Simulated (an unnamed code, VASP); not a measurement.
One calculation of ZnCd2Te2S, two programs

```
CELL_PARAMETERS angstrom
5.36275 0.00000 0.00000
0.00000 5.36275 0.00000
0.00000 0.00000 6.07798
ATOMIC_POSITIONS crystal
Zn 0.50000 0.50000 0.00000
Cd 0.50000 0.00000 0.50000
Cd 0.00000 0.50000 0.50000
Te 0.50000 0.00000 0.00000
Te 0.00000 0.50000 0.00000
S 0.00000 0.00000 0.50000
```

Alike in both runs: functional PBE; k mesh 4 × 4 × 4; occupations gaussian, width 0.1 eV; no spin polarisation.

The unnamed code relaxed the structure, and its values are those at the end. VASP's run is a single point on that final structure, the one shown.

|  | VASP | unnamed code |
| --- | --- | --- |
| version | VASP 6.6.1 | unnamed code |
| potentials or method | VASP PAW PBE potentials, release 64 (Zn, Cd, Te, S) | scalar-relativistic, plane waves, PAW |
| plane-wave cutoff (eV) | 520 | 420 |
| valence electrons in the cell | 54 | 90 |

VASP gave:

* gap on the k mesh at the Fermi level (eV): none
* pressure (GPa): 0.1

**Question.** Estimate the unnamed code's values.

**Answer.** gap on the k mesh at the Fermi level (eV): none; pressure (GPa): 0.0.

A gap of «none» marks a metal or a gap that the smearing closes. VASP's potentials hold 54 valence electrons a cell and the unnamed code's 90, so a difference there can come from the potentials and not from the codes.

Neither program's run includes spin-orbit coupling.

Time and hardware:

- unnamed code: 6.2 min of wall time on 1 thread of an Intel Xeon at 2.5 GHz (Skylake/Cascade Lake), started by `dft run input.yaml --threads 1 --pin off --max-ram 2560MiB --backend cpu --events-out ev --progress --plain --runs-dir out`.

Each run was timed once on a host shared with other jobs, which can slow it. The unnamed code's time covers its whole relaxation, of 14 steps. The unnamed code was a development build.
